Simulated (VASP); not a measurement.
Wanted: the native input for a VASP 6.6.1 run.

- Task: single point
- Functional: LDA
- Potentials or basis: VASP PAW LDA potentials, release 64 (Ba_sv, O)
- Cutoff: 600 eV
- k mesh: 8 × 8 × 8
- Occupations: fermi-dirac, width 0.05 eV
- Spin: no spin polarisation
- Dipole correction: no
- Further INCAR settings: ALGO = Normal; EDIFF = 1e-06; NBANDS = 15

The structure of BaO lies in POSCAR:

```
BaO
1.0
    0.0000000000      2.7861883605      2.7861883605
    2.7861883605      0.0000000000      2.7861883605
    2.7861883605      2.7861883605      0.0000000000
Ba O
1 1
Direct
    0.0000000000      0.0000000000      0.0000000000
    0.5000000000      0.5000000000      0.5000000000
```

This cell differs from its parent crystal: volume scaled by 1.04.

These files were run (other wordings do the same):

INCAR

```
SYSTEM = BaO
  ALGO = Normal
  EDIFF = 1E-6
  ENCUT = 600
  GGA_COMPAT = .False.
  ISIF = 2
  ISMEAR = -1
  LASPH = .True.
  LCHARG = .False.
  LREAL = .False.
  LWAVE = .False.
  NBANDS = 15
  NELM = 120
  PREC = Accurate
  SIGMA = 0.05
```

KPOINTS

```
k-points
0
Gamma
  8 8 8
  0 0 0
```

Potentials or basis: VASP PAW LDA potentials, release 64 (Ba_sv, O).

The run is started by

```sh
$ cat potpaw_LDA.64/Ba_sv/POTCAR potpaw_LDA.64/O/POTCAR > POTCAR
$ mpirun -np 1 vasp_std > vasp.out
```

Results of the run:

```
Pressure               : -3.9 GPa
Band gap on the k mesh : 1.89 eV, direct
```

Caveat: spin-orbit coupling is left out, which moves the levels of the heavy elements.

Wall time 6.8 s on 1 thread of Intel(R) Xeon(R) 6975P-C (Granite Rapids), with other jobs on the host, peak memory 0.16 GiB.
